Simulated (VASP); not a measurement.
Input of a VASP 6.6.1 run:

INCAR

```
SYSTEM = EuOs
  PREC = Accurate
  ENCUT = 690
  EDIFF = 1E-6
  ISMEAR = 0
  SIGMA = 0.05
  LREAL = .FALSE.
  LASPH = .TRUE.
  NELM = 300
  ALGO = All
  ISIF = 2
  LWAVE = .FALSE.
  LCHARG = .FALSE.
  ISPIN = 2
  MAGMOM = 0.5 0
  LORBIT = 11
  LMAXMIX = 6
  GGA = PE
  NBANDS = 24
  GGA_COMPAT = .FALSE.
  ISEARCH = 1
  KPAR = 4
```

The input KPOINTS:

```
regular mesh
0
G
  10 10 10
  0 0 0
```

POSCAR

```
EuOs
1.0
    3.4560940622      0.0000000000      0.0000000000
    0.0000000000      3.4560940622      0.0000000000
    0.0000000000      0.0000000000      3.4560940622
Eu Os
1 1
Direct
    0.0000000000      0.0000000000      0.0000000000
    0.5000000000      0.5000000000      0.5000000000
```

Potentials or basis: VASP PAW PBE potentials, release 64 (Eu, Os).

Command:

```console
$ cat potpaw_PBE.64/Eu/POTCAR potpaw_PBE.64/Os/POTCAR > POTCAR
$ mpirun -np 4 vasp_std > vasp.out
```

(1) What does it give for the net moment?

(2) Predict the pressure.

## Answers

(1) 5.79 μB per cell.

(2) 0.3 GPa.

Run time: the PBE single point behind this (2 atoms in its input) took 3.4 min of wall time on 4 MPI ranks of Intel Xeon Platinum 8375C (Ice Lake). The host was shared with other jobs.
